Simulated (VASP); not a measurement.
# BaBr (F-43m) in VASP: further runs, part 2 of 2

VASP 6.6.1. The steps go on from the part before.

### Step 3. Single point, PBE

This run uses another cell than the first one, of 53.43 Å³/atom.

INCAR reads:

```
SYSTEM = BaBr
ALGO     = Normal         ! electronic algorithm
EDIFF    = 1E-6           ! SCF threshold, eV
ENCUT    = 500            ! plane-wave cutoff, eV
GGA      = PE             ! functional
GGA_COMPAT= .FALSE.      
ISIF     = 2              ! what is computed and relaxed
ISMEAR   = 0              ! smearing method
LASPH    = .TRUE.         ! aspherical terms in the spheres
LCHARG   = .FALSE.        ! write CHGCAR
LREAL    = .FALSE.        ! projectors in reciprocal space
LWAVE    = .FALSE.        ! write WAVECAR
NBANDS   = 16             ! bands
NELM     = 120            ! most SCF steps
PREC     = Accurate       ! precision mode
SIGMA    = 0.1            ! smearing width, eV
```

KPOINTS reads:

```
k-points
0
G
  14 14 14
  0 0 0
```

POSCAR reads:

```
BaBr
1.0
    0.0000000000      3.7663138572      3.7663138572
    3.7663138572      0.0000000000      3.7663138572
    3.7663138572      3.7663138572      0.0000000000
Ba Br
1 1
Direct
    0.2500000000      0.2500000000      0.2500000000
    0.0000000000      0.0000000000      0.0000000000
```

Potentials or basis: VASP PAW PBE potentials, release 64 (Ba_sv, Br).

Command:

```sh
cat potpaw_PBE.64/Ba_sv/POTCAR potpaw_PBE.64/Br/POTCAR > POTCAR
mpirun -np 1 vasp_std > vasp.out
```

Wall time 4.2 min (1 thread of AMD EPYC (Zen 3), shared host); peak memory 0.33 GiB.

The run converged. Its results:

| Property | Result |
| --- | --- |
| Free energy | -6.3394 eV |
| Pressure | 0.2 GPa |
| Band gap on the k mesh | zero (an odd number of electrons rules out a gap without spin polarisation) |

Levels at points of the mesh, in eV from the Fermi level:
```
           k point  band 5  band 6  band 7  band 8  band 9  band 10  band 11  band 12  band 13  band 14
(0.00, 0.00, 0.00)  -14.96   -5.49   -5.49   -5.49   -1.29     1.44     1.44     2.67     2.67     2.67
(0.50, 0.00, 0.00)  -14.79   -5.51   -5.36   -5.36    0.40     1.28     1.44     1.44     2.39     2.39
(0.50, 0.50, 0.00)  -14.70   -5.72   -5.19   -5.19   -0.14     0.67     2.35     2.35     2.43     3.35
```

Caveat: spin-orbit coupling is left out, which moves the levels of the heavy elements; an odd number of electrons without spin polarisation forces a metal; a magnetic or distorted state may lie lower.

### Step 4. Single point, PBE

This run uses another cell than the first one, of 53.43 Å³/atom.

INCAR reads:

```
ALGO     = Normal         # electronic algorithm
EDIFF    = 1E-6           # SCF threshold, eV
ENCUT    = 500            # plane-wave cutoff, eV
GGA      = PE             # functional
GGA_COMPAT= False        
ISIF     = 2              # what is computed and relaxed
ISMEAR   = 0              # smearing method
LASPH    = True           # aspherical terms in the spheres
LCHARG   = False          # write CHGCAR
LREAL    = False          # projectors in reciprocal space
LWAVE    = False          # write WAVECAR
NBANDS   = 16             # bands
NELM     = 120            # most SCF steps
PREC     = Accurate       # precision mode
SIGMA    = 0.1            # smearing width, eV
```

KPOINTS reads:

```
k-points
0
Gamma
  14 14 14
```

POSCAR is that of step 3.

Command:

```sh
cat potpaw_PBE.64/Ba_sv/POTCAR potpaw_PBE.64/Br/POTCAR > POTCAR
mpirun -np 1 vasp_std > vasp.out
```

Wall time 2.8 min (1 thread of Intel Xeon 8481C, shared host); peak memory 0.36 GiB.

The run converged. Its results:

| Item | Value |
| --- | --- |
| Free energy | -6.3394 eV |
| Pressure | 0.2 GPa |
| Band gap on the k mesh | zero (an odd number of electrons rules out a gap without spin polarisation) |

Levels at points of the mesh, in eV from the Fermi level:
| k point | band 5 | band 6 | band 7 | band 8 | band 9 | band 10 | band 11 | band 12 | band 13 | band 14 |
| --- | --- | --- | --- | --- | --- | --- | --- | --- | --- | --- |
| (0.00, 0.00, 0.00) | -14.96 | -5.49 | -5.49 | -5.49 | -1.29 | 1.44 | 1.44 | 2.67 | 2.67 | 2.67 |
| (0.50, 0.00, 0.00) | -14.79 | -5.51 | -5.36 | -5.36 | 0.40 | 1.28 | 1.44 | 1.44 | 2.39 | 2.39 |
| (0.50, 0.50, 0.00) | -14.70 | -5.72 | -5.19 | -5.19 | -0.14 | 0.67 | 2.35 | 2.35 | 2.43 | 3.35 |

Caveat: spin-orbit coupling is left out, which moves the levels of the heavy elements; an odd number of electrons without spin polarisation forces a metal; a magnetic or distorted state may lie lower.

### Step 5. Single point, PBE

This run uses another cell than the first one, of 53.43 Å³/atom.

INCAR reads:

```
PREC     = Accurate       # precision mode
ENCUT    = 500            # plane-wave cutoff, eV
EDIFF    = 1E-6           # SCF threshold, eV
ISMEAR   = 0              # smearing method
SIGMA    = 0.1            # smearing width, eV
LREAL    = False          # projectors in reciprocal space
LASPH    = True           # aspherical terms in the spheres
NELM     = 120            # most SCF steps
ALGO     = Normal         # electronic algorithm
ISIF     = 2              # what is computed and relaxed
LWAVE    = False          # write WAVECAR
LCHARG   = False          # write CHGCAR
GGA      = PE             # functional
NBANDS   = 16             # bands
GGA_COMPAT= False
```

KPOINTS reads:

```
regular mesh
0
Gamma
  4 4 4
```

POSCAR, as its differences from that of step 4:

```diff
@@ -8,3 +8,3 @@
 Direct
-    0.2500000000      0.2500000000      0.2500000000
+    0.7500000000      0.7500000000      0.7500000000
     0.0000000000      0.0000000000      0.0000000000
```

Command:

```sh
cat potpaw_PBE.64/Ba_sv/POTCAR potpaw_PBE.64/Br/POTCAR > POTCAR
mpirun -np 1 vasp_std > vasp.out
```

Run time: 16 s. Hardware: 1 thread of Intel Xeon 8481C, shared host; peak memory 0.23 GiB.

The run converged. Its results:

- Free energy: -6.3405 eV
- Pressure: 0.4 GPa
- Band gap on the k mesh: zero (an odd number of electrons rules out a gap without spin polarisation)

Levels at points of the mesh, in eV from the Fermi level:
| k point | band 5 | band 6 | band 7 | band 8 | band 9 | band 10 | band 11 | band 12 | band 13 | band 14 |
| --- | --- | --- | --- | --- | --- | --- | --- | --- | --- | --- |
| (0.00, 0.00, 0.00) | -14.99 | -5.48 | -5.48 | -5.48 | -1.30 | 1.42 | 1.42 | 2.66 | 2.66 | 2.66 |
| (0.50, 0.00, 0.00) | -14.82 | -5.51 | -5.35 | -5.35 | 0.40 | 1.27 | 1.43 | 1.43 | 2.37 | 2.37 |
| (0.50, 0.50, 0.00) | -14.72 | -5.72 | -5.18 | -5.18 | -0.15 | 0.66 | 2.34 | 2.34 | 2.41 | 3.34 |

Caveat: the k points lie up to 0.36 Å⁻¹ apart, too coarse for converged energies and pressures of a metal; spin-orbit coupling is left out, which moves the levels of the heavy elements; an odd number of electrons without spin polarisation forces a metal; a magnetic or distorted state may lie lower.

### Step 6. Relaxation of cell and atoms, PBE

INCAR reads:

```
SYSTEM = BaBr
PREC = Accurate
ENCUT = 500
EDIFF = 1E-7
ISMEAR = 0
SIGMA = 0.1
LREAL = .False.
LASPH = .True.
NELM = 120
ALGO = Normal
ISIF = 3
LWAVE = .False.
LCHARG = .False.
GGA = PE
IBRION = 2
NSW = 90
EDIFFG = -0.04
GGA_COMPAT = .False.
NELMIN = 4
```

KPOINTS reads:

```
Automatic mesh
0
Gamma
  4 4 4
  0 0 0
```

POSCAR reads:

```
BaBr
1.0
    0.0000000000      3.5528996900      3.5528996900
    3.5528996900      0.0000000000      3.5528996900
    3.5528996900      3.5528996900      0.0000000000
Ba Br
1 1
Direct
    0.7500000000      0.7500000000      0.7500000000
    0.0000000000      0.0000000000      0.0000000000
```

Potentials or basis: VASP PAW PBE potentials, release 64 (Ba_sv, Br).

Command:

```sh
cat potpaw_PBE.64/Ba_sv/POTCAR potpaw_PBE.64/Br/POTCAR > POTCAR
mpirun -np 1 vasp_std > vasp.out
```

Wall time 40 s (1 thread of Intel Xeon 8481C, shared host); peak memory 0.24 GiB.

Results (log left out):

- Free energy: -6.3419 eV
- Relaxed volume: 54.85 Å³/atom
- Relaxed cell: a = 5.373 Å, b = 5.373 Å, c = 5.373 Å, α = 60.00°, β = 60.00°, γ = 60.00°
- Space group after relaxing (to 0.1 Å): F-43m (No. 216)
- Energy gained by relaxing: 115.2 meV/atom
- Ionic steps: 3
- Pressure after relaxing: -0.1 GPa
- Band gap on the k mesh: zero (an odd number of electrons rules out a gap without spin polarisation)

Step by step:
```
step  energy change (eV)  largest force (eV/Å)  pressure (GPa)  volume (Å³)
   1              0.0000                0.0000            4.45        89.70
   2             -0.2278                0.0000            0.36       106.86
   3             -0.2303                0.0000           -0.06       109.69
```

Final structure:
```
Ba Br
1.0
     0.00000    3.79938    3.79938
     3.79938    0.00000    3.79938
     3.79938    3.79938    0.00000
Ba Br
1 1
Cartesian
  5.6991 5.6991 5.6991
  0.0000 0.0000 0.0000
```

Levels at points of the mesh, in eV from the Fermi level:
```tsv
k point	band 6	band 7	band 8	band 9	band 10	band 11	band 12
(0.00, 0.00, 0.00)	-5.42	-5.42	-5.42	-1.31	1.40	1.40	2.57
(0.50, 0.00, 0.00)	-5.46	-5.30	-5.30	0.37	1.22	1.40	1.40
(0.50, 0.50, 0.00)	-5.65	-5.15	-5.15	-0.14	0.65	2.28	2.28
```

Caveat: the k points lie up to 0.36 Å⁻¹ apart in the final cell, too coarse for converged energies and pressures of a metal; the volume moved by over 15 % at a fixed basis, so the end points are rough; spin-orbit coupling is left out, which moves the levels of the heavy elements; an odd number of electrons without spin polarisation forces a metal; a magnetic or distorted state may lie lower.

### Step 7. The runs side by side

```csv
task,cell,k mesh,gap on the mesh (eV),pressure (GPa)
single point,"a = 5.025 Å, angles 60.0°, 2 atoms",4 × 4 × 4,none,4.5
single point,"a = 5.326 Å, angles 60.0°, 2 atoms",14 × 14 × 14,none,0.2
single point,"a = 5.326 Å, angles 60.0°, 2 atoms",4 × 4 × 4,none,0.4
relaxation of cell and atoms,"relaxed from a = 5.025 Å, angles 60.0°, 2 atoms",4 × 4 × 4,none,-0.1
```

Alike in all rows: level PBE; potentials or basis VASP PAW PBE potentials, release 64 (Ba_sv, Br); no spin polarisation; cutoff (eV) 500; smearing gaussian 0.1 eV.

Caveats: some runs use coarse meshes; spin-orbit coupling is left out, which moves the levels of the heavy elements; an odd number of electrons without spin polarisation forces a metal; a magnetic or distorted state may lie lower; the volume moved by over 15 % at a fixed basis, so the end points are rough (at least some runs).

Absolute energies hang on the potentials; compare differences alone.
